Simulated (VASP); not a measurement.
Here is a VASP 6.6.1 calculation.

File INCAR:

```
PREC     = Accurate       # precision mode
ENCUT    = 500            # plane-wave cutoff, eV
EDIFF    = 1E-7           # SCF threshold, eV
ISMEAR   = 0              # smearing method
SIGMA    = 0.15           # smearing width, eV
LREAL    = False          # projectors in reciprocal space
LASPH    = True           # aspherical terms in the spheres
NELM     = 120            # most SCF steps
ALGO     = Normal         # electronic algorithm
ISIF     = 3              # what is computed and relaxed
LWAVE    = False          # write WAVECAR
LCHARG   = False          # write CHGCAR
GGA      = PE             # functional
IBRION   = 2              # ionic algorithm
NSW      = 36             # ionic steps
EDIFFG   = -0.08          # ionic threshold
GGA_COMPAT= False        
NELMIN   = 4
```

Contents of KPOINTS:

```
regular mesh
0
Gamma
  3 3 4
```

POSCAR

```
In2SiS
1.0
    5.1467744400      0.0000000000      0.0000000000
   -2.5733872200      4.4572374100      0.0000000000
    0.0000000000      0.0000000000      3.9962580900
In Si S
2 1 1
Direct
    0.3333333300      0.6666666700      0.0000000000
    0.6666666700      0.3333333300      0.0000000000
    0.0000000000      0.0000000000      0.5000000000
    0.0000000000      0.0000000000      0.0000000000
```

Potentials or basis: VASP PAW PBE potentials, release 64 (In_d, Si, S).

Command:

```console
$ cat potpaw_PBE.64/In_d/POTCAR potpaw_PBE.64/Si/POTCAR potpaw_PBE.64/S/POTCAR > POTCAR
$ mpirun -np 1 vasp_std > vasp.out
```

Task: Estimate the relaxed volume.

Result: 30.08 Å³/atom.

Task: What does it give for the relaxed cell?

Result: a = 5.559 Å, b = 5.559 Å, c = 4.495 Å, α = 90.00°, β = 90.00°, γ = 120.00°.

Task: Predict the space group after relaxing (to 0.1 Å).

Result: P6/mmm (No. 191).

Task: Estimate the band gap on the k mesh.

Result: Zero (bands 18 and 19 overlap by 1.44 eV).

Stress tensor (GPa, compression positive):
```
 0.41  0.00  0.00
 0.00  0.41  0.00
 0.00  0.00 -0.35
```

Caveat: the k points lie up to 0.44 Å⁻¹ apart in the final cell, too coarse for converged energies and pressures of a metal; the volume moved by over 15 % at a fixed basis, so the end points are rough; spin-orbit coupling is left out, which moves the levels of the heavy elements.

The PBE cell relaxation behind this (4 atoms in its input) took 78 s of wall time on one MPI rank of Intel Xeon (Emerald Rapids). The host was shared with other jobs, which can slow a run.
